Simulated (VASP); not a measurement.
Crystal: MoS2 (CdI2 type).

```
CELL_PARAMETERS angstrom
3.36449 0.00000 0.00000
-1.68224 2.91373 0.00000
0.00000 0.00000 5.38318
ATOMIC_POSITIONS crystal
Mo 0.00000 0.00000 0.00000
S 0.33333 0.66667 0.25000
S 0.66667 0.33333 0.75000
```

```yaml
Program: VASP 6.6.1
Task: relaxation of cell and atoms
Functional: PBE
Potentials_or_basis: VASP PAW PBE potentials, release 64 (Mo_sv, S)
Cutoff: 600 eV
k_mesh: 11 × 11 × 6
Occupations: fermi-dirac, width 0.03 eV
Spin: no spin polarisation
```

At the start: pressure 10.1 GPa; volume 17.59 Å³/atom.

Q: Where does the relaxation end?

A: Over 22 steps the energy falls by 160.4 meV/atom and the volume is 19.75 Å³/atom (+12.3 %); space group P-3m1 (No. 164, to 0.1 Å) before and after.

Step by step:
```
step  energy change (eV)  largest force (eV/Å)  pressure (GPa)  volume (Å³)
   1              0.0000                2.0482           10.13        52.77
   2              0.0998                1.7452          -15.24        61.63
   3             -0.2538                0.0550           -4.19        56.61
   4             -0.3991                0.2749           -2.99        54.95
   5             -0.4273                0.4339           -2.28        54.01
   6             -0.4293                0.4987           -2.01        53.70
   7             -0.4178                0.3851            5.03        51.95
   8             -0.4389                0.1568            0.68        52.98
   9             -0.4439                0.1307            0.59        53.31
  10             -0.4560                0.0555            0.39        54.29
  11             -0.4686                0.0856            0.27        56.26
  12             -0.4617                0.3780            1.02        60.26
  13             -0.4683                0.2630            0.77        58.27
  14             -0.4727                0.1209           -0.19        58.88
  15             -0.4737                0.0462           -1.27        59.62
  16             -0.4739                0.0037           -1.01        59.43
  17             -0.4773                0.0035           -0.76        59.39
  18             -0.4813                0.0112            0.05        59.25
  19             -0.4813                0.0089           -0.07        59.27
  20             -0.4813                0.0090           -0.07        59.28
  21             -0.4813                0.0058            0.01        59.24
  22             -0.4813                0.0003           -0.01        59.25
```

Final structure:
```
CELL_PARAMETERS angstrom
3.19357 0.00000 0.00000
-1.59678 2.76571 0.00000
0.00000 0.00000 6.70847
ATOMIC_POSITIONS crystal
Mo 0.00000 0.00000 0.00000
S 0.33333 0.66667 0.23597
S 0.66667 0.33333 0.76403
```

Caveat: a cell axis changed by over 15 % at a fixed basis, so the end point is rough; this functional lacks dispersion, which binds layers or chains, so the pressure and a relaxed spacing across them are unreliable.

Run time: the PBE cell relaxation behind this (3 atoms in its input) needed 51 min of wall time on one MPI rank of AMD EPYC 7R13. Launch command: `mpirun -np 1 vasp_std > vasp.out`. The host was shared with other jobs, which can slow a run.
